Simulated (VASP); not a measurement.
# GaN (R3m) in VASP: a series of runs

Runs on GaN. Level: PBE. Tasks: single point.

Program: VASP 6.6.1. These are calculated values, not measurements. Logs are shortened: lines on timing, memory, paths and dates and some standing lists are left out, and cuts for length are marked.

### 1 The cell of the first run

Symmetry: R3m, No. 160, trigonal system. Conventional cell: a = 3.295 Å, b = 3.295 Å, c = 7.506 Å, α = 90.00°, β = 90.00°, γ = 120.00°. Ga (site symmetry 3m) has 4 N at 1.88 to 2.00 Å within 2.5 Å. N (site symmetry 3m) has 4 Ga at 1.88 to 2.00 Å within 2.5 Å.

### 2 Single point, PBE

INCAR reads:

```
PREC = Accurate ; ENCUT = 520
EDIFF = 1E-7 ; ISMEAR = 0
SIGMA = 0.05 ; LREAL = F
LASPH = T ; NELM = 80
ALGO = Normal ; ISIF = 2
LWAVE = F ; LCHARG = T
GGA = PE ; LELF = T
LVHAR = T ; NBANDS = 16
```

KPOINTS reads:

```
regular mesh
0
Gamma
  12 12 12
```

POSCAR reads:

```
GaN
1.0
   -0.1087297701      2.2211938745      2.2211938745
    2.2211938745     -0.1087297701      2.2211938745
    2.2211938745      2.2211938745     -0.1087297701
Ga N
1 1
Direct
    0.0000000000      0.0000000000      0.0000000000
    0.7500000000      0.7500000000      0.7500000000
```

Potentials or basis: VASP PAW PBE potentials, release 64 (Ga_d, N).

Run with:

```bash
$ cat potpaw_PBE.64/Ga_d/POTCAR potpaw_PBE.64/N/POTCAR > POTCAR
$ mpirun -np 1 vasp_std > vasp.out
```

OUTCAR:

```text
PREC = Accurate
   ENCUT = 520
   EDIFF = 1E-7
   ISMEAR = 0
   LREAL = F
   LASPH = T
   NELM = 80
   ISIF = 2
   GGA = PE

 ion  position               nearest neighbor table
   1  0.000  0.000  0.000-   2 1.88   2 2.00   2 2.00   2 2.00
   2  0.750  0.750  0.750-   1 1.88   1 2.00   1 2.00   1 2.00

  LATTYP: Found a trigonal (rhomboedric) cell.
 ALAT       =     3.1431237041
 COS(alpha) =     0.4505091948

  Lattice vectors:

 A1 = (  -0.1087297701,   2.2211938745,   2.2211938745)
 A2 = (   2.2211938745,  -0.1087297701,   2.2211938745)
 A3 = (   2.2211938745,   2.2211938745,  -0.1087297701)

Analysis of symmetry for initial positions (statically):
=====================================================================
 Subroutine PRICEL returns:
 Original cell was already a primitive cell.

 Routine SETGRP: Setting up the symmetry group for a
 trigonal (rhombohedral) supercell.

 Subroutine GETGRP returns: Found  6 space group operations
 (whereof  6 operations were pure point group operations)
 out of a pool of 12 trial point group operations.

The static configuration has the point symmetry C_3v.

Analysis of symmetry for dynamics (positions and initial velocities):
=====================================================================
 Subroutine PRICEL returns:
 Original cell was already a primitive cell.

 Routine SETGRP: Setting up the symmetry group for a
 trigonal (rhombohedral) supercell.

 Subroutine GETGRP returns: Found  6 space group operations
 (whereof  6 operations were pure point group operations)
 out of a pool of 12 trial point group operations.

The dynamic configuration has the point symmetry C_3v.

 Subroutine INISYM returns: Found  6 space group operations
 (whereof  6 operations are pure point group operations),
 and found     1 'primitive' translations

----------------------------------------------------------------------------------------

                                     Primitive cell

  volume of cell :      23.5255

  direct lattice vectors                    reciprocal lattice vectors
    -0.108729770  2.221193874  2.221193874    -0.209215095  0.219983519  0.219983519
     2.221193874 -0.108729770  2.221193874     0.219983519 -0.209215095  0.219983519
     2.221193874  2.221193874 -0.108729770     0.219983519  0.219983519 -0.209215095

  length of vectors
     3.143123704  3.143123704  3.143123704     0.374908594  0.374908594  0.374908594

  position of ions in fractional coordinates (direct lattice)
     0.000000000  0.000000000  0.000000000
     0.750000000  0.750000000  0.750000000

  ion indices of the primitive-cell ions
   primitive index   ion index
                 1           1
                 2           2

----------------------------------------------------------------------------------------

 KPOINTS: regular mesh

Automatic generation of k-mesh.
 Grid dimensions read from file:
 generate k-points for:   12   12   12

 Generating k-lattice:

  Cartesian coordinates                     Fractional coordinates (reciprocal lattice)
    -0.017434591  0.018331960  0.018331960     0.083333333 -0.000000000 -0.000000000
     0.018331960 -0.017434591  0.018331960    -0.000000000  0.083333333 -0.000000000
     0.018331960  0.018331960 -0.017434591    -0.000000000 -0.000000000  0.083333333

  Length of vectors
     0.031242383  0.031242383  0.031242383

  Shift w.r.t. Gamma in fractional coordinates (k-lattice)
     0.000000000  0.000000000  0.000000000

 Subroutine IBZKPT returns following result:
 ===========================================

 Found    189 irreducible k-points:

 Following reciprocal coordinates:
            Coordinates               Weight
  0.000000  0.000000  0.000000      1.000000
  0.083333  0.000000  0.000000      6.000000
  0.166667 -0.000000 -0.000000      6.000000
  0.250000  0.000000 -0.000000      6.000000
  0.333333 -0.000000 -0.000000      6.000000
  0.416667  0.000000 -0.000000      6.000000
[... 16 lines left out ...]
  0.500000  0.166667 -0.000000     12.000000
 -0.416667  0.166667  0.000000     12.000000
 [... further k-points ...]
   k-points           NKPTS =    189   k-points in BZ     NKDIM =    189   number of bands    NBANDS=     16
   number of dos      NEDOS =    301   number of ions     NIONS =      2
   total plane-waves  NPLWV =  13824
   dimension x,y,z NGX =    24 NGY =   24 NGZ =   24
   dimension x,y,z NGXF=    48 NGYF=   48 NGZF=   48
   ions per type =               1   1
   NGX,Y,Z   is equivalent  to a cutoff of  12.69, 12.69, 12.69 a.u.
   NGXF,Y,Z  is equivalent  to a cutoff of  25.39, 25.39, 25.39 a.u.
 SYSTEM =  unknown system
   PREC   = accura    normal or accurate (medium, high low for compatibility)
   ISTART =      0    job   : 0-new  1-cont  2-samecut
   ICHARG =      2    charge: 1-file 2-atom 10-const
   ISPIN  =      1    spin polarized calculation?
   LNONCOLLINEAR =      F non collinear calculations
   LSORBIT =      F    spin-orbit coupling
   LASPH  =      T    aspherical Exc in radial PAW
   ENCUT  =  520.0 eV  38.22 Ry    6.18 a.u.   5.84  5.84  5.84*2*pi/ulx,y,z
   NELM   =     80;   NELMIN=  2; NELMDL= -5     # of ELM steps
   EDIFF  = 0.1E-06   stopping-criterion for ELM
   LREAL  =      F    real-space projection
   EDIFFG = 0.1E-05   stopping-criterion for IOM
   NSW    =      0    number of steps for IOM
   IBRION =     -1    ionic relax: 0-MD 1-quasi-New 2-CG
   NFREE  =      0    steps in history (QN), initial steepest desc. (CG)
   ISIF   =      2    stress and relaxation
   ISYM   =      2    0-nonsym 1-usesym 2-fastsym
   POTIM  = 0.5000    time-step for ionic-motion
   TEBEG  =    0.0;   TEEND  =   0.0 temperature during run
   PSTRESS=    0.0 pullay stress
   NELECT =      18.0000    total number of electrons
   NUPDOWN=      -1.0000    fix difference up-down
   EMIN   =  10.00;   EMAX   =-10.00  energy-range for DOS
   EFERMI =   0.00;   METHOD = LEGACY
   ISMEAR =     0;   SIGMA  =   0.05  broadening in eV -4-tet -1-fermi 0-gaus
   EFERMI_NEDOS =   21; number of points for ismear=-14 and -15
   IALGO  =     38    algorithm
   IMIX   =      4    mixing-type and parameters
     AMIX     =   0.40;   BMIX     =  1.00
     AMIX_MAG =   1.60;   BMIX_MAG =  1.00
  volume/ion in A,a.u.               =      11.76        79.38
  Fermi-wavevector in a.u.,A,eV,Ry     =   1.497337  2.829557 30.504523  2.242019
  Thomas-Fermi vector in A             =   2.609238
   LORBIT       =      0    0 simple, 1 ext, 2 COOP (PROOUT), +10 PAW based schemes
   GGA     = PE    functional components
   LHFCALC =     F    Hartree Fock is set to
   AEXX    =    0.0000 exact exchange contribution
   IVDW    =     0    specifies the selected vdW correction
   LEPSILON=     F    determine dielectric tensor
   LRPA    =     F    only Hartree local field effects (RPA)
 non-spin polarized calculation
 Gauss-broadening in eV      SIGMA  =   0.05
  energy-cutoff  :      520.00
  volume of cell :       23.53
 maximum number of plane-waves:       645
   NGX = 11   NGY = 11   NGZ = 11

 number of electron      17.9999989 magnetization

 Free energy of the ion-electron system (eV)
  ---------------------------------------------------
  ext. energy  EPLUGINS =         0.00000000
  ---------------------------------------------------
  free energy    TOTEN  =       -12.05898463 eV

  energy without entropy =      -12.05898463  energy(sigma->0) =      -12.05898463

 E-fermi :   5.3515     XC(G=0): -11.5192

 val. band max:        5.1252730952   @ k =   0.0000   0.0000   0.0000
 cond. band min:       6.4318906036   @ k =   0.0000   0.0000   0.0000
 fundamental gap:      1.3066175084
 Fermi energy:         5.3514997024

 k-point     1 :       0.0000    0.0000    0.0000
  band No.  band energies     occupation
      1     -10.7529      2.00000
      2      -8.4494      2.00000
      3      -8.4494      2.00000
      4      -8.4385      2.00000
      5      -8.1523      2.00000
      6      -8.1523      2.00000
[... 8 lines left out ...]
     15      23.3317      0.00000
     16      23.3317      0.00000

 k-point     2 :       0.0833    0.0000    0.0000
  band No.  band energies     occupation
      1     -10.6843      2.00000
      2      -8.4425      2.00000
      3      -8.4423      2.00000
      4      -8.4084      2.00000
      5      -8.1536      2.00000
      6      -8.1519      2.00000
[... 8 lines left out ...]
     15      22.3588      0.00000
     16      23.0674      0.00000

 k-point     3 :       0.1667   -0.0000   -0.0000
  band No.  band energies     occupation
      1     -10.5021      2.00000
      2      -8.4252      2.00000
      3      -8.4195      2.00000
      4      -8.3047      2.00000
      5      -8.1552      2.00000
      6      -8.1476      2.00000
[... 8 lines left out ...]
     15      21.6996      0.00000
     16      22.3994      0.00000

 k-point     4 :       0.2500    0.0000   -0.0000
  band No.  band energies     occupation
      1     -10.2761      2.00000
      2      -8.4062      2.00000
      3      -8.3928      2.00000
      4      -8.1531      2.00000
      5      -8.1524      2.00000
      6      -8.0562      2.00000
[... 8 lines left out ...]
     15      21.1809      0.00000
     16      22.4692      0.00000
[... 324 lines left out ...]
 k-point    22 :       0.4167    0.1667   -0.0000
  band No.  band energies     occupation
      1      -9.9545      2.00000
      2      -8.3595      2.00000
      3      -8.3223      2.00000
      4      -8.2015      2.00000
      5      -8.1070      2.00000
      6      -7.2862      2.00000
[... 8 lines left out ...]
     15      23.9131      0.00000
     16      25.4416      0.00000

 k-point    23 :       0.5000    0.1667   -0.0000
  band No.  band energies     occupation
      1      -9.9027      2.00000
      2      -8.3633      2.00000
      3      -8.3205      2.00000
      4      -8.1770      2.00000
      5      -8.1068      2.00000
      6      -6.8855      2.00000
[... 8 lines left out ...]
     15      23.9473      0.00000
     16      25.3334      0.00000

 k-point    24 :      -0.4167    0.1667    0.0000
  band No.  band energies     occupation
      1      -9.9005      2.00000
      2      -8.3668      2.00000
      3      -8.3252      2.00000
      4      -8.1604      2.00000
      5      -8.1208      2.00000
      6      -6.8275      2.00000
[... 8 lines left out ...]
     15      23.6423      0.00000
     16      24.5074      0.00000

 [... further k-points ...]
[... 5 lines left out ...]
  --------------------------------------------------------------------------------------
  -------------------------------------------------------------------------------------
  Total        0.2238271      0.2238271      0.2238271      1.3347013      1.3347013      1.3347013
  in kB       15.2435208     15.2435208     15.2435208     90.8984877     90.8984877     90.8984877
  external PRESSURE =      15.2435208 kB  Pullay stress =       0.0000000 kB

 VOLUME and BASIS-vectors are now :
 -----------------------------------------------------------------------------
  energy-cutoff  :      520.00
  volume of cell :       23.53
      direct lattice vectors                 reciprocal lattice vectors
    -0.108729770  2.221193874  2.221193874    -0.209215095  0.219983519  0.219983519
     2.221193874 -0.108729770  2.221193874     0.219983519 -0.209215095  0.219983519
     2.221193874  2.221193874 -0.108729770     0.219983519  0.219983519 -0.209215095

 POSITION                                       TOTAL-FORCE (eV/Angst)
 -----------------------------------------------------------------------------------
      0.00000      0.00000      0.00000         0.482389      0.482389      0.482389
      3.25024      3.25024      3.25024        -0.482389     -0.482389     -0.482389
 -----------------------------------------------------------------------------------
    total drift:                               -0.000065     -0.000065     -0.000065

  FREE ENERGIE OF THE ION-ELECTRON SYSTEM (eV)
  ---------------------------------------------------
  free  energy   TOTEN  =       -12.0589846317 eV

  energy  without entropy=      -12.0589846317  energy(sigma->0) =      -12.05898463
```

Run time: 48 s. Hardware: 1 thread of AMD EPYC 9R45 (Zen 5), shared host; peak memory 0.15 GiB.

Results:

| Property | Result |
| --- | --- |
| Free energy | -12.0590 eV |
| Pressure | 1.5 GPa |
| Largest force | 0.836 eV/Å |
| Band gap on the k mesh | 1.31 eV, direct |

Forces on the atoms (eV/Å):
```
Ga   0.482  0.482  0.482
N   -0.482 -0.482 -0.482
```

Levels at points of the mesh, in eV from the valence-band top:
```tsv
k point	band 5	band 6	band 7	band 8	band 9	band 10	band 11	band 12	band 13	band 14
(0.00, 0.00, 0.00)	-13.28	-13.28	-0.21	-0.21	0.00	1.31	9.44	9.44	11.33	16.98
(0.50, 0.00, 0.00)	-13.23	-12.11	-7.03	-0.97	-0.94	4.45	8.25	9.88	10.96	15.50
(0.50, 0.50, 0.00)	-13.20	-11.58	-6.14	-3.03	-2.43	3.13	6.47	11.23	13.22	13.99
(0.50, 0.50, 0.50)	-13.22	-11.73	-6.87	-1.38	-1.38	3.76	8.73	9.43	9.43	14.86
```

(Part 1 of 2 ends here.)
